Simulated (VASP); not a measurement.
# Y2F (R-3m) in VASP: further runs

Y2F is run at these levels: PBE; tasks: single point.

Program: VASP 6.6.1. These are calculated values, not measurements. Logs are shortened: lines on timing, memory, paths and dates and some standing lists are left out, and cuts for length are marked.

### Step 1. The cell of the first run

It takes space group R-3m (No. 166, trigonal). The conventional cell has a = 7.504 Å, b = 7.504 Å, c = 9.203 Å, α = 90.00°, β = 90.00°, γ = 120.00°. Within 3.0 Å of Y (site symmetry 2/m) lie 2 F at 2.30 Å. Within 3.0 Å of Y (site symmetry -3m) lie 2 F at 2.31 Å. F (site symmetry 3m) has 4 Y at 2.30 to 2.31 Å within 3.0 Å.

The cell was generated, and may not be a known phase.

### Step 2. Single point, PBE

INCAR

```
SYSTEM = Y2F
PREC = Accurate ; ENCUT = 600
EDIFF = 1E-6 ; ISMEAR = 0
SIGMA = 0.1 ; LREAL = .False.
LASPH = .True. ; NELM = 120
ALGO = Normal ; ISIF = 2
LWAVE = .False. ; LCHARG = .False.
GGA = PE ; NBANDS = 38
GGA_COMPAT = .False.
```

KPOINTS

```
Automatic mesh
0
Gamma
  3 3 3
  0 0 0
```

POSCAR

```
Y2F
1.0
    3.7519137103      2.1661683906      3.0678068432
   -3.7519137103      2.1661683906      3.0678068432
    0.0000000000     -4.3323367812      3.0678068433
Y F
4 2
Direct
    0.0000000000      0.0000000000      0.5000000000
    0.5000000000      0.0000000000      0.0000000000
    0.0000000000      0.5000000000      0.0000000000
    0.5000000000      0.5000000000      0.5000000000
    0.7505244344      0.7505244344      0.7505244344
    0.2494755656      0.2494755656      0.2494755656
```

Potentials or basis: VASP PAW PBE potentials, release 64 (Y_sv, F).

Started as:

```
$ cat potpaw_PBE.64/Y_sv/POTCAR potpaw_PBE.64/F/POTCAR > POTCAR
$ mpirun -np 1 vasp_std > vasp.out
```

OUTCAR:

```text
SYSTEM = Y2F
   PREC = Accurate
   ENCUT = 600
   EDIFF = 1E-6
   ISMEAR = 0
   LREAL = .False.
   LASPH = .True.
   NELM = 120
   ISIF = 2
   GGA = PE

 ion  position               nearest neighbor table
   1  0.000  0.000  0.500-   5 2.30   6 2.30   2 3.75   3 3.75   3 3.75   2 3.75   4 3.75   4 3.75
                             4 3.76   4 3.76   3 3.76   2 3.76   2 3.76   3 3.76
   2  0.500  0.000  0.000-   5 2.30   6 2.30   1 3.75   4 3.75   4 3.75   1 3.75   3 3.75   3 3.75
                             3 3.76   3 3.76   1 3.76   4 3.76   1 3.76   4 3.76
   3  0.000  0.500  0.000-   5 2.30   6 2.30   1 3.75   4 3.75   1 3.75   4 3.75   2 3.75   2 3.75
                             2 3.76   2 3.76   1 3.76   4 3.76   4 3.76   1 3.76
   4  0.500  0.500  0.500-   5 2.31   6 2.31   2 3.75   3 3.75   2 3.75   3 3.75   1 3.75   1 3.75
                             1 3.76   1 3.76   2 3.76   3 3.76   3 3.76   2 3.76
   5  0.751  0.751  0.751-   1 2.30   2 2.30   3 2.30   4 2.31
   6  0.249  0.249  0.249-   1 2.30   2 2.30   3 2.30   4 2.31

  LATTYP: Found a trigonal (rhomboedric) cell.
 ALAT       =     5.3085384818
 COS(alpha) =     0.0009534166

  Lattice vectors:

 A1 = (   3.7519137103,   2.1661683906,   3.0678068432)
 A2 = (  -3.7519137103,   2.1661683906,   3.0678068432)
 A3 = (   0.0000000000,  -4.3323367812,   3.0678068433)

Analysis of symmetry for initial positions (statically):
=====================================================================
 Subroutine PRICEL returns:
 Original cell was already a primitive cell.

 Routine SETGRP: Setting up the symmetry group for a
 trigonal (rhombohedral) supercell.

 Subroutine GETGRP returns: Found 12 space group operations
 (whereof 12 operations were pure point group operations)
 out of a pool of 12 trial point group operations.

The static configuration has the point symmetry D_3d.

Analysis of symmetry for dynamics (positions and initial velocities):
=====================================================================
 Subroutine PRICEL returns:
 Original cell was already a primitive cell.

 Routine SETGRP: Setting up the symmetry group for a
 trigonal (rhombohedral) supercell.

 Subroutine GETGRP returns: Found 12 space group operations
 (whereof 12 operations were pure point group operations)
 out of a pool of 12 trial point group operations.

The dynamic configuration has the point symmetry D_3d.

 Subroutine INISYM returns: Found 12 space group operations
 (whereof 12 operations are pure point group operations),
 and found     1 'primitive' translations

----------------------------------------------------------------------------------------

                                     Primitive cell

  volume of cell :     149.5975

  direct lattice vectors                    reciprocal lattice vectors
     3.751913710  2.166168391  3.067806843     0.133265325  0.076940771  0.108655255
    -3.751913710  2.166168391  3.067806843    -0.133265325  0.076940771  0.108655255
     0.000000000 -4.332336781  3.067806843     0.000000000 -0.153881543  0.108655255

  length of vectors
     5.308538482  5.308538482  5.308538482     0.188375937  0.188375937  0.188375937

  position of ions in fractional coordinates (direct lattice)
     0.000000000  0.000000000  0.500000000
     0.500000000  1.000000000  0.000000000
     1.000000000  0.500000000  0.000000000
     0.500000000  0.500000000  0.500000000
     0.750524434  0.750524434  0.750524434
     0.249475566  0.249475566  0.249475566

  ion indices of the primitive-cell ions
   primitive index   ion index
                 1           1
                 2           2
                 3           3
                 4           4
                 5           5
                 6           6

----------------------------------------------------------------------------------------

 KPOINTS: Automatic mesh

Automatic generation of k-mesh.
 Grid dimensions read from file:
 generate k-points for:    3    3    3

 Generating k-lattice:

  Cartesian coordinates                     Fractional coordinates (reciprocal lattice)
     0.044421775  0.025646924  0.036218418     0.333333333 -0.000000000 -0.000000000
    -0.044421775  0.025646924  0.036218418    -0.000000000  0.333333333 -0.000000000
     0.000000000 -0.051293848  0.036218418     0.000000000  0.000000000  0.333333333

  Length of vectors
     0.062791979  0.062791979  0.062791979

  Shift w.r.t. Gamma in fractional coordinates (k-lattice)
     0.000000000  0.000000000  0.000000000

 Subroutine IBZKPT returns following result:
 ===========================================

 Found      6 irreducible k-points:

 Following reciprocal coordinates:
            Coordinates               Weight
  0.000000  0.000000  0.000000      1.000000
  0.333333  0.000000 -0.000000      6.000000
  0.333333  0.333333 -0.000000      6.000000
 -0.333333  0.333333  0.000000      6.000000
  0.333333  0.333333  0.333333      2.000000
 -0.333333  0.333333  0.333333      6.000000
   k-points           NKPTS =      6   k-points in BZ     NKDIM =      6   number of bands    NBANDS=     38
   number of dos      NEDOS =    301   number of ions     NIONS =      6
   total plane-waves  NPLWV =  74088
   dimension x,y,z NGX =    42 NGY =   42 NGZ =   42
   dimension x,y,z NGXF=    84 NGYF=   84 NGZF=   84
   ions per type =               4   2
   NGX,Y,Z   is equivalent  to a cutoff of  13.15, 13.15, 13.15 a.u.
   NGXF,Y,Z  is equivalent  to a cutoff of  26.31, 26.31, 26.31 a.u.
 SYSTEM =  Y2F
   PREC   = accura    normal or accurate (medium, high low for compatibility)
   ISTART =      0    job   : 0-new  1-cont  2-samecut
   ICHARG =      2    charge: 1-file 2-atom 10-const
   ISPIN  =      1    spin polarized calculation?
   LNONCOLLINEAR =      F non collinear calculations
   LSORBIT =      F    spin-orbit coupling
   LASPH  =      T    aspherical Exc in radial PAW
   ENCUT  =  600.0 eV  44.10 Ry    6.64 a.u.  10.60 10.60 10.60*2*pi/ulx,y,z
   NELM   =    120;   NELMIN=  2; NELMDL= -5     # of ELM steps
   EDIFF  = 0.1E-05   stopping-criterion for ELM
   LREAL  =      F    real-space projection
   EDIFFG = 0.1E-04   stopping-criterion for IOM
   NSW    =      0    number of steps for IOM
   IBRION =     -1    ionic relax: 0-MD 1-quasi-New 2-CG
   NFREE  =      0    steps in history (QN), initial steepest desc. (CG)
   ISIF   =      2    stress and relaxation
   ISYM   =      2    0-nonsym 1-usesym 2-fastsym
   POTIM  = 0.5000    time-step for ionic-motion
   TEBEG  =    0.0;   TEEND  =   0.0 temperature during run
   PSTRESS=    0.0 pullay stress
   NELECT =      58.0000    total number of electrons
   NUPDOWN=      -1.0000    fix difference up-down
   EMIN   =  10.00;   EMAX   =-10.00  energy-range for DOS
   EFERMI =   0.00;   METHOD = LEGACY
   ISMEAR =     0;   SIGMA  =   0.10  broadening in eV -4-tet -1-fermi 0-gaus
   EFERMI_NEDOS =   21; number of points for ismear=-14 and -15
   IALGO  =     38    algorithm
   IMIX   =      4    mixing-type and parameters
     AMIX     =   0.40;   BMIX     =  1.00
     AMIX_MAG =   1.60;   BMIX_MAG =  1.00
  volume/ion in A,a.u.               =      24.93       168.26
  Fermi-wavevector in a.u.,A,eV,Ry     =   1.193739  2.255840 19.388477  1.425013
  Thomas-Fermi vector in A             =   2.329746
   LORBIT       =      0    0 simple, 1 ext, 2 COOP (PROOUT), +10 PAW based schemes
   GGA     = PE    functional components
   LHFCALC =     F    Hartree Fock is set to
   AEXX    =    0.0000 exact exchange contribution
   IVDW    =     0    specifies the selected vdW correction
   LEPSILON=     F    determine dielectric tensor
   LRPA    =     F    only Hartree local field effects (RPA)
 non-spin polarized calculation
 Gauss-broadening in eV      SIGMA  =   0.10
  energy-cutoff  :      600.00
  volume of cell :      149.60
 maximum number of plane-waves:      5021
 NGX is ok and might be reduce to    42

 number of electron      58.0000032 magnetization

 Free energy of the ion-electron system (eV)
  ---------------------------------------------------
  ext. energy  EPLUGINS =         0.00000000
  ---------------------------------------------------
  free energy    TOTEN  =       -39.54898177 eV

  energy without entropy =      -39.50036789  energy(sigma->0) =      -39.52467483

 E-fermi :   3.4691     XC(G=0):  -9.4551

 val. band max:        3.4228730946   @ k =  -0.3333   0.3333   0.0000
 cond. band min:       3.4925624513   @ k =   0.3333   0.3333  -0.0000
 fundamental gap:      0.0696893567
 Fermi energy:         3.4690643911

 k-point     1 :       0.0000    0.0000    0.0000
  band No.  band energies     occupation
      1     -39.7595      2.00000
      2     -39.7004      2.00000
      3     -39.6983      2.00000
      4     -39.6983      2.00000
      5     -24.2152      2.00000
      6     -23.5267      2.00000
[... 30 lines left out ...]
     37       6.4424      0.00000
     38       6.6227      0.00000

 k-point     2 :       0.3333    0.0000   -0.0000
  band No.  band energies     occupation
      1     -39.7445      2.00000
      2     -39.7142      2.00000
      3     -39.6996      2.00000
      4     -39.6983      2.00000
      5     -24.0662      2.00000
      6     -23.7263      2.00000
[... 30 lines left out ...]
     37       6.3382      0.00000
     38       6.3399      0.00000

 k-point     3 :       0.3333    0.3333   -0.0000
  band No.  band energies     occupation
      1     -39.7333      2.00000
      2     -39.7137      2.00000
      3     -39.7068      2.00000
      4     -39.7026      2.00000
      5     -23.9910      2.00000
      6     -23.8148      2.00000
[... 30 lines left out ...]
     37       6.2967      0.00000
     38       6.3072      0.00000

 k-point     4 :      -0.3333    0.3333    0.0000
  band No.  band energies     occupation
      1     -39.7334      2.00000
      2     -39.7125      2.00000
      3     -39.7084      2.00000
      4     -39.7021      2.00000
      5     -23.9845      2.00000
      6     -23.8219      2.00000
[... 30 lines left out ...]
     37       6.2952      0.00000
     38       6.3061      0.00000

 k-point     5 :       0.3333    0.3333    0.3333
  band No.  band energies     occupation
      1     -39.7270      2.00000
      2     -39.7156      2.00000
      3     -39.7068      2.00000
      4     -39.7068      2.00000
      5     -24.1236      2.00000
      6     -23.6587      2.00000
[... 30 lines left out ...]
     37       6.2876      0.00000
     38       6.2876      0.00000

 k-point     6 :      -0.3333    0.3333    0.3333
  band No.  band energies     occupation
      1     -39.7276      2.00000
      2     -39.7132      2.00000
      3     -39.7087      2.00000
      4     -39.7068      2.00000
      5     -24.1192      2.00000
      6     -23.6645      2.00000
[... 30 lines left out ...]
     37       6.2896      0.00000
     38       6.2908      0.00000

------------------------ aborting loop because EDIFF is reached ----------------------------------------

  FORCE on cell =-STRESS in cart. coord.  units (eV):
  Direction    XX          YY          ZZ          XY          YZ          ZX
  --------------------------------------------------------------------------------------
  -------------------------------------------------------------------------------------
  Total       -0.0502318     -0.0502318     -0.2353455     -0.0000000      0.0000000      0.0000000
  in kB       -0.5379790     -0.5379790     -2.5205314     -0.0000000      0.0000000      0.0000000
  external PRESSURE =      -1.1988298 kB  Pullay stress =       0.0000000 kB

 VOLUME and BASIS-vectors are now :
 -----------------------------------------------------------------------------
  energy-cutoff  :      600.00
  volume of cell :      149.60
      direct lattice vectors                 reciprocal lattice vectors
     3.751913710  2.166168391  3.067806843     0.133265325  0.076940771  0.108655255
    -3.751913710  2.166168391  3.067806843    -0.133265325  0.076940771  0.108655255
     0.000000000 -4.332336781  3.067806843     0.000000000 -0.153881543  0.108655255

 POSITION                                       TOTAL-FORCE (eV/Angst)
 -----------------------------------------------------------------------------------
      0.00000     -2.16617      1.53390        -0.000000      0.000000      0.000000
      1.87596      1.08308      1.53390         0.000000      0.000000     -0.000000
     -1.87596      1.08308      1.53390         0.000000      0.000000      0.000000
      0.00000      0.00000      4.60171        -0.000000      0.000000     -0.000000
      0.00000      0.00000      6.90739        -0.000000     -0.000000     -0.036117
      0.00000      0.00000      2.29603        -0.000000      0.000000      0.036117
 -----------------------------------------------------------------------------------
    total drift:                               -0.000000      0.000000     -0.000000

  FREE ENERGIE OF THE ION-ELECTRON SYSTEM (eV)
  ---------------------------------------------------
  free  energy   TOTEN  =       -39.5489817690 eV

  energy  without entropy=      -39.5003678922  energy(sigma->0) =      -39.52467483
```

Wall time 2 min (1 thread of Intel Xeon (Emerald Rapids), shared host); peak memory 0.26 GiB.

What came out:

```yaml
Free_energy: -39.5490 eV
Pressure: -0.1 GPa
Largest_force: 0.036 eV/Å
Band_gap_on_the_k_mesh: zero (bands 29 and 30 overlap by 1.06 eV)
```

Forces on the atoms (eV/Å):
```
Y    0.000  0.000  0.000
Y    0.000  0.000  0.000
Y    0.000  0.000  0.000
Y    0.000  0.000  0.000
F    0.000  0.000 -0.036
F    0.000  0.000  0.036
```

Caveat: the k points lie up to 0.39 Å⁻¹ apart, too coarse for converged energies and pressures of a metal.

### Step 3. Single point, PBE

INCAR

```
ALGO = Normal ; EDIFF = 1E-6
ENCUT = 600 ; GGA = PE
GGA_COMPAT = F ; ISIF = 2
ISMEAR = 0 ; LASPH = T
LCHARG = F ; LREAL = F
LWAVE = F ; NBANDS = 38
NELM = 120 ; PREC = Accurate
SIGMA = 0.1
```

KPOINTS

```
k-points
0
Gamma
  3 3 3
```

POSCAR

```
Y2F
1.0
    3.7136558496      2.1440802045      3.1286619839
   -3.7136558496      2.1440802045      3.1286619839
    0.0000000000     -4.2881604089      3.1286619839
Y F
4 2
Direct
    0.0000000000      0.0000000000      0.5000000000
    0.5000000000      0.0000000000      0.0000000000
    0.0000000000      0.5000000000      0.0000000000
    0.5000000000      0.5000000000      0.5000000000
    0.7480560155      0.7480560155      0.7480560155
    0.2519439845      0.2519439845      0.2519439845
```

Potentials or basis: VASP PAW PBE potentials, release 64 (Y_sv, F).

Started as:

```
$ cat potpaw_PBE.64/Y_sv/POTCAR potpaw_PBE.64/F/POTCAR > POTCAR
$ mpirun -np 1 vasp_std > vasp.out
```

Wall time 46 s (1 thread of Intel Xeon 8481C, shared host); peak memory 0.26 GiB.

The run converged. Its results:

```yaml
Free_energy: -39.5276 eV
Pressure: 0.0 GPa
Largest_force: 0.044 eV/Å
Band_gap_on_the_k_mesh: zero (bands 29 and 30 overlap by 1.08 eV)
```

Forces on the atoms (eV/Å):
```
Y    0.000  0.000  0.000
Y    0.000  0.000  0.000
Y    0.000  0.000  0.000
Y    0.000  0.000  0.000
F    0.000  0.000 -0.044
F    0.000  0.000  0.044
```

Stress tensor (GPa, compression positive):
```
 0.73  0.00  0.00
 0.00  0.73  0.00
 0.00  0.00 -1.56
```

Levels at points of the mesh, in eV from the Fermi level:
```tsv
k point	band 25	band 26	band 27	band 28	band 29	band 30	band 31	band 32	band 33	band 34
(0.00, 0.00, 0.00)	-4.03	-1.10	-1.07	-1.07	-0.88	-0.88	1.38	1.38	2.37	2.59
```

Caveat: the k points lie up to 0.39 Å⁻¹ apart, too coarse for converged energies and pressures of a metal.

The gap in the log of VASP goes by the Fermi energy; the results here count the filled bands.